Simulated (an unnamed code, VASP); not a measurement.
Al2H3Rh in VASP and in the unnamed code

```
CELL_PARAMETERS angstrom
2.92070 -3.15349 0.00000
2.92070 3.15349 0.00000
0.00000 0.00000 3.01164
ATOMIC_POSITIONS crystal
Al 0.50000 0.00000 0.50000
Al 0.00000 0.50000 0.50000
H 0.21771 0.21771 0.00000
H 0.78229 0.78229 0.00000
H 0.00000 0.00000 0.50000
Rh 0.50000 0.50000 0.00000
```

Change from the starting cell: species swapped into the LaNi3Rh2 type (Cmmm, No. 65).

Alike in both runs: functional PBE; k mesh 10 × 10 × 12; occupations gaussian, width 0.1 eV; no spin polarisation.

The unnamed code relaxed the structure, and its values are those at the end. VASP's run is a single point on that final structure, the one shown.

```csv
,VASP,unnamed code
version,VASP 6.6.1,unnamed code
potentials or method,"VASP PAW PBE potentials, release 64 (Al, H, Rh_pv)","scalar-relativistic, plane waves, PAW"
plane-wave cutoff (eV),520,420
valence electrons in the cell,24,26
```

The unnamed code gave:

| Quantity | Value |
| --- | --- |
| gap on the k mesh at the Fermi level (eV) | none |
| pressure (GPa) | 0.0 |

Problem. What did VASP give for the same quantities?

Solution. gap on the k mesh at the Fermi level (eV): none; pressure (GPa): -0.1.

A gap of «none» marks a metal or a gap that the smearing closes. VASP's potentials hold 24 valence electrons a cell and the unnamed code's 26, so a difference there can come from the potentials and not from the codes.

Time and hardware:

|  | VASP | unnamed code |
| --- | --- | --- |
| wall time | not given | 117 s |
| run on | 1 core | 1 thread |
| processor | Intel Xeon 6975P-C (Granite Rapids) | Intel Xeon at 2.5 GHz (Skylake/Cascade Lake) |
| launch command | `mpirun -np 1 vasp_std > vasp.out` | `dft run input.yaml --threads 1 --pin off --max-ram 2560MiB --backend cpu --events-out ev --progress --plain --runs-dir out` |

Each time is that of a single run on a host shared with other jobs, which can slow it. The unnamed code's time covers its whole relaxation, of 4 steps. The unnamed code was a development build.
